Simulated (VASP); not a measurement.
# GePtS3 (Pm-3m) in VASP: further runs

Runs on GePtS3. Level: PBE. Tasks: single point, relaxation of cell and atoms.

Program: VASP 6.6.1. These are calculated values, not measurements. Logs are shortened: lines on timing, memory, paths and dates and some standing lists are left out, and cuts for length are marked.

**1. The cell of the first run**

It takes space group Pm-3m (No. 221, cubic). Conventional cell: a = 4.721 Å, b = 4.721 Å, c = 4.721 Å, α = 90.00°, β = 90.00°, γ = 90.00°. Ge (site symmetry m-3m) has 12 S at 3.34 Å and 8 Pt at 4.09 Å within 4.4 Å. Within 3.1 Å of Pt (site symmetry m-3m) lie 6 S at 2.36 Å. Within 3.1 Å of S (site symmetry 4/mmm) lie 2 Pt at 2.36 Å.

**2. Single point, PBE**

INCAR

```
SYSTEM = GePtS3
PREC = Accurate
ENCUT = 520
EDIFF = 1E-7
ISMEAR = 0
SIGMA = 0.1
LREAL = .FALSE.
LASPH = .TRUE.
NELM = 80
ALGO = Normal
ISIF = 2
LWAVE = .FALSE.
LCHARG = .FALSE.
GGA = PE
NBANDS = 29
```

KPOINTS

```
Automatic mesh
0
G
  8 8 8
  0 0 0
```

POSCAR

```
GePtS3
1.0
    4.7211154372      0.0000000000      0.0000000000
    0.0000000000      4.7211154372      0.0000000000
    0.0000000000      0.0000000000      4.7211154372
Ge Pt S
1 1 3
Direct
    0.0000000000      0.0000000000      0.0000000000
    0.5000000000      0.5000000000      0.5000000000
    0.0000000000      0.5000000000      0.5000000000
    0.5000000000      0.0000000000      0.5000000000
    0.5000000000      0.5000000000      0.0000000000
```

Potentials or basis: VASP PAW PBE potentials, release 64 (Ge_d, Pt, S).

Launch:

```sh
cat potpaw_PBE.64/Ge_d/POTCAR potpaw_PBE.64/Pt/POTCAR potpaw_PBE.64/S/POTCAR > POTCAR
mpirun -np 1 vasp_std > vasp.out
```

OUTCAR:

```text
SYSTEM = GePtS3
   PREC = Accurate
   ENCUT = 520
   EDIFF = 1E-7
   ISMEAR = 0
   LREAL = .FALSE.
   LASPH = .TRUE.
   NELM = 80
   ISIF = 2
   GGA = PE

 ion  position               nearest neighbor table
   1  0.000  0.000  0.000-
   2  0.500  0.500  0.500-   3 2.36   4 2.36   5 2.36   5 2.36   4 2.36   3 2.36
   3  0.000  0.500  0.500-   2 2.36   2 2.36
   4  0.500  0.000  0.500-   2 2.36   2 2.36
   5  0.500  0.500  0.000-   2 2.36   2 2.36

  LATTYP: Found a simple cubic cell.
 ALAT       =     4.7211154372

  Lattice vectors:

 A1 = (   4.7211154372,   0.0000000000,   0.0000000000)
 A2 = (   0.0000000000,   4.7211154372,   0.0000000000)
 A3 = (   0.0000000000,   0.0000000000,   4.7211154372)

Analysis of symmetry for initial positions (statically):
=====================================================================
 Subroutine PRICEL returns:
 Original cell was already a primitive cell.

 Routine SETGRP: Setting up the symmetry group for a
 simple cubic supercell.

 Subroutine GETGRP returns: Found 48 space group operations
 (whereof 48 operations were pure point group operations)
 out of a pool of 48 trial point group operations.

The static configuration has the point symmetry O_h .

Analysis of symmetry for dynamics (positions and initial velocities):
=====================================================================
 Subroutine PRICEL returns:
 Original cell was already a primitive cell.

 Routine SETGRP: Setting up the symmetry group for a
 simple cubic supercell.

 Subroutine GETGRP returns: Found 48 space group operations
 (whereof 48 operations were pure point group operations)
 out of a pool of 48 trial point group operations.

The dynamic configuration has the point symmetry O_h .

 Subroutine INISYM returns: Found 48 space group operations
 (whereof 48 operations are pure point group operations),
 and found     1 'primitive' translations

----------------------------------------------------------------------------------------

                                     Primitive cell

  volume of cell :     105.2286

  direct lattice vectors                    reciprocal lattice vectors
     4.721115437  0.000000000  0.000000000     0.211814351  0.000000000  0.000000000
     0.000000000  4.721115437  0.000000000     0.000000000  0.211814351  0.000000000
     0.000000000  0.000000000  4.721115437     0.000000000  0.000000000  0.211814351

  length of vectors
     4.721115437  4.721115437  4.721115437     0.211814351  0.211814351  0.211814351

  position of ions in fractional coordinates (direct lattice)
     0.000000000  0.000000000  0.000000000
     0.500000000  0.500000000  0.500000000
     0.000000000  0.500000000  0.500000000
     0.500000000  0.000000000  0.500000000
     0.500000000  0.500000000  0.000000000

  ion indices of the primitive-cell ions
   primitive index   ion index
                 1           1
                 2           2
                 3           3
                 4           4
                 5           5

----------------------------------------------------------------------------------------

 KPOINTS: Automatic mesh

Automatic generation of k-mesh.
 Grid dimensions read from file:
 generate k-points for:    8    8    8

 Generating k-lattice:

  Cartesian coordinates                     Fractional coordinates (reciprocal lattice)
     0.026476794  0.000000000  0.000000000     0.125000000  0.000000000  0.000000000
     0.000000000  0.026476794  0.000000000     0.000000000  0.125000000  0.000000000
     0.000000000  0.000000000  0.026476794     0.000000000  0.000000000  0.125000000

  Length of vectors
     0.026476794  0.026476794  0.026476794

  Shift w.r.t. Gamma in fractional coordinates (k-lattice)
     0.000000000  0.000000000  0.000000000

 Subroutine IBZKPT returns following result:
 ===========================================

 Found     35 irreducible k-points:

 Following reciprocal coordinates:
            Coordinates               Weight
  0.000000  0.000000  0.000000      1.000000
  0.125000  0.000000  0.000000      6.000000
  0.250000  0.000000  0.000000      6.000000
  0.375000  0.000000  0.000000      6.000000
  0.500000  0.000000  0.000000      3.000000
  0.125000  0.125000  0.000000     12.000000
[... 16 lines left out ...]
  0.375000  0.375000  0.125000     24.000000
  0.500000  0.375000  0.125000     24.000000
 [... further k-points ...]
   k-points           NKPTS =     35   k-points in BZ     NKDIM =     35   number of bands    NBANDS=     29
   number of dos      NEDOS =    301   number of ions     NIONS =      5
   total plane-waves  NPLWV =  46656
   dimension x,y,z NGX =    36 NGY =   36 NGZ =   36
   dimension x,y,z NGXF=    72 NGYF=   72 NGZF=   72
   ions per type =               1   1   3
   NGX,Y,Z   is equivalent  to a cutoff of  12.68, 12.68, 12.68 a.u.
   NGXF,Y,Z  is equivalent  to a cutoff of  25.35, 25.35, 25.35 a.u.
 SYSTEM =  GePtS3
   PREC   = accura    normal or accurate (medium, high low for compatibility)
   ISTART =      0    job   : 0-new  1-cont  2-samecut
   ICHARG =      2    charge: 1-file 2-atom 10-const
   ISPIN  =      1    spin polarized calculation?
   LNONCOLLINEAR =      F non collinear calculations
   LSORBIT =      F    spin-orbit coupling
   LASPH  =      T    aspherical Exc in radial PAW
   ENCUT  =  520.0 eV  38.22 Ry    6.18 a.u.   8.78  8.78  8.78*2*pi/ulx,y,z
   NELM   =     80;   NELMIN=  2; NELMDL= -5     # of ELM steps
   EDIFF  = 0.1E-06   stopping-criterion for ELM
   LREAL  =      F    real-space projection
   EDIFFG = 0.1E-05   stopping-criterion for IOM
   NSW    =      0    number of steps for IOM
   IBRION =     -1    ionic relax: 0-MD 1-quasi-New 2-CG
   NFREE  =      0    steps in history (QN), initial steepest desc. (CG)
   ISIF   =      2    stress and relaxation
   ISYM   =      2    0-nonsym 1-usesym 2-fastsym
   POTIM  = 0.5000    time-step for ionic-motion
   TEBEG  =    0.0;   TEEND  =   0.0 temperature during run
   PSTRESS=    0.0 pullay stress
   NELECT =      42.0000    total number of electrons
   NUPDOWN=      -1.0000    fix difference up-down
   EMIN   =  10.00;   EMAX   =-10.00  energy-range for DOS
   EFERMI =   0.00;   METHOD = LEGACY
   ISMEAR =     0;   SIGMA  =   0.10  broadening in eV -4-tet -1-fermi 0-gaus
   EFERMI_NEDOS =   21; number of points for ismear=-14 and -15
   IALGO  =     38    algorithm
   IMIX   =      4    mixing-type and parameters
     AMIX     =   0.40;   BMIX     =  1.00
     AMIX_MAG =   1.60;   BMIX_MAG =  1.00
  volume/ion in A,a.u.               =      21.05       142.02
  Fermi-wavevector in a.u.,A,eV,Ry     =   1.205350  2.277782 19.767490  1.452870
  Thomas-Fermi vector in A             =   2.341049
   LORBIT       =      0    0 simple, 1 ext, 2 COOP (PROOUT), +10 PAW based schemes
   GGA     = PE    functional components
   LHFCALC =     F    Hartree Fock is set to
   AEXX    =    0.0000 exact exchange contribution
   IVDW    =     0    specifies the selected vdW correction
   LEPSILON=     F    determine dielectric tensor
   LRPA    =     F    only Hartree local field effects (RPA)
 non-spin polarized calculation
 Gauss-broadening in eV      SIGMA  =   0.10
  energy-cutoff  :      520.00
  volume of cell :      105.23
 maximum number of plane-waves:      2897
 NGX is ok and might be reduce to    36

 number of electron      42.0000036 magnetization

 Free energy of the ion-electron system (eV)
  ---------------------------------------------------
  ext. energy  EPLUGINS =         0.00000000
  ---------------------------------------------------
  free energy    TOTEN  =       -20.58902031 eV

  energy without entropy =      -20.55817299  energy(sigma->0) =      -20.57359665

 E-fermi :   4.7179     XC(G=0): -10.0998

 val. band max:        4.7111512824   @ k =   0.5000   0.3750   0.3750
 cond. band min:       4.7284065326   @ k =   0.1250   0.1250   0.1250
 fundamental gap:      0.0172552502
 Fermi energy:         4.7178805052

 k-point     1 :       0.0000    0.0000    0.0000
  band No.  band energies     occupation
      1     -20.6366      2.00000
      2     -20.6366      2.00000
      3     -20.6360      2.00000
      4     -20.6360      2.00000
      5     -20.6360      2.00000
      6      -9.2399      2.00000
[... 21 lines left out ...]
     28      10.4978      0.00000
     29      10.4978      0.00000

 k-point     2 :       0.1250    0.0000    0.0000
  band No.  band energies     occupation
      1     -20.6366      2.00000
      2     -20.6365      2.00000
      3     -20.6360      2.00000
      4     -20.6360      2.00000
      5     -20.6360      2.00000
      6      -9.1715      2.00000
[... 21 lines left out ...]
     28      10.7949      0.00000
     29      10.8247      0.00000

 k-point     3 :       0.2500    0.0000    0.0000
  band No.  band energies     occupation
      1     -20.6366      2.00000
      2     -20.6363      2.00000
      3     -20.6360      2.00000
      4     -20.6360      2.00000
      5     -20.6360      2.00000
      6      -8.9889      2.00000
[... 21 lines left out ...]
     28      11.5866      0.00000
     29      11.6898      0.00000

 k-point     4 :       0.3750    0.0000    0.0000
  band No.  band energies     occupation
      1     -20.6366      2.00000
      2     -20.6362      2.00000
      3     -20.6361      2.00000
      4     -20.6361      2.00000
      5     -20.6360      2.00000
      6      -8.7696      2.00000
[... 597 lines left out ...]
     28      13.2102      0.00000
     29      13.5850      0.00000

 k-point    23 :       0.3750    0.3750    0.1250
  band No.  band energies     occupation
      1     -20.6363      2.00000
      2     -20.6363      2.00000
      3     -20.6361      2.00000
      4     -20.6361      2.00000
      5     -20.6359      2.00000
      6      -8.1996      2.00000
[... 21 lines left out ...]
     28      13.0918      0.00000
     29      13.4844      0.00000

 k-point    24 :       0.5000    0.3750    0.1250
  band No.  band energies     occupation
      1     -20.6363      2.00000
      2     -20.6362      2.00000
      3     -20.6362      2.00000
      4     -20.6361      2.00000
      5     -20.6358      2.00000
      6      -8.0868      2.00000
[... 21 lines left out ...]
     28      12.6484      0.00000
     29      13.3030      0.00000

 [... further k-points ...]

------------------------ aborting loop because EDIFF is reached ----------------------------------------

  FORCE on cell =-STRESS in cart. coord.  units (eV):
  Direction    XX          YY          ZZ          XY          YZ          ZX
  --------------------------------------------------------------------------------------
  -------------------------------------------------------------------------------------
  Total       -0.0972178     -0.0972178     -0.0972178      0.0000000     -0.0000000      0.0000000
  in kB       -1.4802073     -1.4802073     -1.4802073      0.0000000     -0.0000000      0.0000000
  external PRESSURE =      -1.4802073 kB  Pullay stress =       0.0000000 kB

 VOLUME and BASIS-vectors are now :
 -----------------------------------------------------------------------------
  energy-cutoff  :      520.00
  volume of cell :      105.23
      direct lattice vectors                 reciprocal lattice vectors
     4.721115437  0.000000000  0.000000000     0.211814351  0.000000000  0.000000000
     0.000000000  4.721115437  0.000000000     0.000000000  0.211814351  0.000000000
     0.000000000  0.000000000  4.721115437     0.000000000  0.000000000  0.211814351

 POSITION                                       TOTAL-FORCE (eV/Angst)
 -----------------------------------------------------------------------------------
      0.00000      0.00000      0.00000         0.000000      0.000000      0.000000
      2.36056      2.36056      2.36056         0.000000      0.000000      0.000000
      0.00000      2.36056      2.36056         0.000000      0.000000      0.000000
      2.36056      0.00000      2.36056         0.000000      0.000000      0.000000
      2.36056      2.36056      0.00000         0.000000      0.000000      0.000000
 -----------------------------------------------------------------------------------
    total drift:                                0.000000      0.000000      0.000000

  FREE ENERGIE OF THE ION-ELECTRON SYSTEM (eV)
  ---------------------------------------------------
  free  energy   TOTEN  =       -20.5890203142 eV

  energy  without entropy=      -20.5581729927  energy(sigma->0) =      -20.57359665
```

Run time: 2.1 min. Hardware: 1 thread of Intel Xeon 8481C, shared host; peak memory 0.27 GiB.

Results:

```
Free energy            : -20.5890 eV
Pressure               : -0.1 GPa
Band gap on the k mesh : zero (bands 21 and 22 overlap by 1.34 eV)
```

Caveat: spin-orbit coupling is left out, which moves the levels of the heavy elements.

**3. Relaxation of cell and atoms, PBE**

This run uses another cell than the first one, of 20.99 Å³/atom.

INCAR

```
SYSTEM = GePtS3
ALGO = Normal ; EDIFF = 1E-6
EDIFFG = -0.01 ; ENCUT = 600
GGA = PE ; IBRION = 2
ISIF = 3 ; ISMEAR = 0
LASPH = .True. ; LCHARG = .False.
LREAL = .False. ; LWAVE = .False.
NELM = 100 ; NSW = 100
PREC = Accurate ; SIGMA = 0.1
```

KPOINTS

```
k-points
0
Gamma
  8 8 8
  0 0 0
```

Edit POSCAR of step 2 so:

```diff
@@ -2,5 +2,5 @@
 1.0
-    4.7211154372      0.0000000000      0.0000000000
-    0.0000000000      4.7211154372      0.0000000000
-    0.0000000000      0.0000000000      4.7211154372
+    4.7171306153      0.0000000000      0.0000000000
+    0.0000000000      4.7171306153      0.0000000000
+    0.0000000000      0.0000000000      4.7171306153
 Ge Pt S
```

Potentials or basis: VASP PAW PBE potentials, release 64 (Ge_d, Pt, S).

Launch:

```sh
cat potpaw_PBE.64/Ge_d/POTCAR potpaw_PBE.64/Pt/POTCAR potpaw_PBE.64/S/POTCAR > POTCAR
mpirun -np 1 vasp_std > vasp.out
```

OUTCAR:

```text
SYSTEM = GePtS3
   EDIFF = 1E-6
   EDIFFG = -0.01
   ENCUT = 600
   GGA = PE
   IBRION = 2
   ISIF = 3
   ISMEAR = 0
   LASPH = .True.
   LREAL = .False.
   NELM = 100
   NSW = 100
   PREC = Accurate

 ion  position               nearest neighbor table
   1  0.000  0.000  0.000-
   2  0.500  0.500  0.500-   3 2.36   4 2.36   5 2.36   5 2.36   4 2.36   3 2.36
   3  0.000  0.500  0.500-   2 2.36   2 2.36
   4  0.500  0.000  0.500-   2 2.36   2 2.36
   5  0.500  0.500  0.000-   2 2.36   2 2.36

  LATTYP: Found a simple cubic cell.
 ALAT       =     4.7171306153

  Lattice vectors:

 A1 = (   4.7171306153,   0.0000000000,   0.0000000000)
[... 267 lines left out ...]
  ext. energy  EPLUGINS =         0.00000000
  ---------------------------------------------------
  free energy    TOTEN  =       -20.58946661 eV

  energy without entropy =      -20.55869614  energy(sigma->0) =      -20.57408138

 E-fermi :   4.7339     XC(G=0): -10.1067

 val. band max:        4.7270282307   @ k =   0.5000   0.3750   0.3750
 cond. band min:       4.7447253277   @ k =   0.1250   0.1250   0.1250
 fundamental gap:      0.0176970970
 Fermi energy:         4.7338823200

 k-point     1 :       0.0000    0.0000    0.0000
  band No.  band energies     occupation
      1     -20.6175      2.00000
      2     -20.6175      2.00000
      3     -20.6168      2.00000
      4     -20.6168      2.00000
      5     -20.6168      2.00000
      6      -9.2340      2.00000
[... 661 lines left out ...]
     24       7.2272      0.00000
     25       7.4712      0.00000

 [... further k-points ...]

------------------------ aborting loop because EDIFF is reached ----------------------------------------

  FORCE on cell =-STRESS in cart. coord.  units (eV):
  Direction    XX          YY          ZZ          XY          YZ          ZX
  --------------------------------------------------------------------------------------
  -------------------------------------------------------------------------------------
  Total        0.0159357      0.0159357      0.0159357     -0.0000000      0.0000000     -0.0000000
  in kB        0.2429857      0.2429857      0.2429857     -0.0000000      0.0000000     -0.0000000
  external PRESSURE =       0.2429857 kB  Pullay stress =       0.0000000 kB
[... 20 lines left out ...]
  FREE ENERGIE OF THE ION-ELECTRON SYSTEM (eV)
  ---------------------------------------------------
  free  energy   TOTEN  =       -20.5894666108 eV

  energy  without entropy=      -20.5586961424  energy(sigma->0) =      -20.57408138

 reached required accuracy - stopping structural energy minimisation
```

OSZICAR:

```text
N       E                     dE             d eps       ncg     rms          rms(c)
DAV:   1     0.370045048019E+03    0.37005E+03   -0.21419E+04  2134   0.288E+03
[... 23 lines left out ...]
       N       E                     dE             d eps       ncg     rms          rms(c)
DAV:   1    -0.205904827958E+02   -0.10767E-02   -0.17587E-02  1938   0.136E+00    0.207E-01
DAV:   2    -0.205897854690E+02    0.69733E-03   -0.51207E-03  1968   0.605E-01    0.184E-01
DAV:   3    -0.205895341642E+02    0.25130E-03   -0.91004E-04  1931   0.249E-01    0.629E-02
DAV:   4    -0.205894694133E+02    0.64751E-04   -0.21942E-04  2005   0.119E-01    0.226E-02
DAV:   5    -0.205894665884E+02    0.28249E-05   -0.14651E-05  1984   0.343E-02    0.149E-02
DAV:   6    -0.205894666108E+02   -0.22419E-07   -0.41094E-06  1645   0.173E-02
   3 F= -.20589467E+02 E0= -.20574081E+02  d E =-.418483E-04
```

CONTCAR:

```text
GePtS3
   1.00000000000000
     4.7188226015261545   -0.0000000000000000    0.0000000000000000
    -0.0000000000000000    4.7188226015261545    0.0000000000000000
    -0.0000000000000000   -0.0000000000000000    4.7188226015261545
  Ge              Pt              S
     1     1     3
Direct
     0.0000000000000000    0.0000000000000000    0.0000000000000000
     0.5000000000000000    0.5000000000000000    0.5000000000000000
     0.0000000000000000    0.5000000000000000    0.5000000000000000
     0.5000000000000000    0.0000000000000000    0.5000000000000000
     0.5000000000000000    0.5000000000000000    0.0000000000000000

  0.00000000E+00  0.00000000E+00  0.00000000E+00
  0.00000000E+00  0.00000000E+00  0.00000000E+00
  0.00000000E+00  0.00000000E+00  0.00000000E+00
  0.00000000E+00  0.00000000E+00  0.00000000E+00
  0.00000000E+00  0.00000000E+00  0.00000000E+00
```

It took 5.5 min on 1 thread of Intel Xeon 8481C, shared host; peak memory 0.33 GiB.

Results:

* Free energy: -20.5895 eV
* Relaxed volume: 21.02 Å³/atom
* Relaxed cell: a = 4.719 Å, b = 4.719 Å, c = 4.719 Å, α = 90.00°, β = 90.00°, γ = 90.00°
* Space group after relaxing (to 0.1 Å): Pm-3m (No. 221)
* Energy gained by relaxing: 0.0 meV/atom
* Ionic steps: 3
* Pressure after relaxing: 0.0 GPa
* Band gap on the k mesh: zero (bands 21 and 22 overlap by 1.34 eV)

Final structure:
```
Ge Pt S
1.0
     4.71882    0.00000    0.00000
     0.00000    4.71882    0.00000
     0.00000    0.00000    4.71882
Ge Pt S
1 1 3
Direct
  0.00000 0.00000 0.00000
  0.50000 0.50000 0.50000
  0.00000 0.50000 0.50000
  0.50000 0.00000 0.50000
  0.50000 0.50000 0.00000
```

Caveat: spin-orbit coupling is left out, which moves the levels of the heavy elements.

(Part 1 of 2 ends here.)
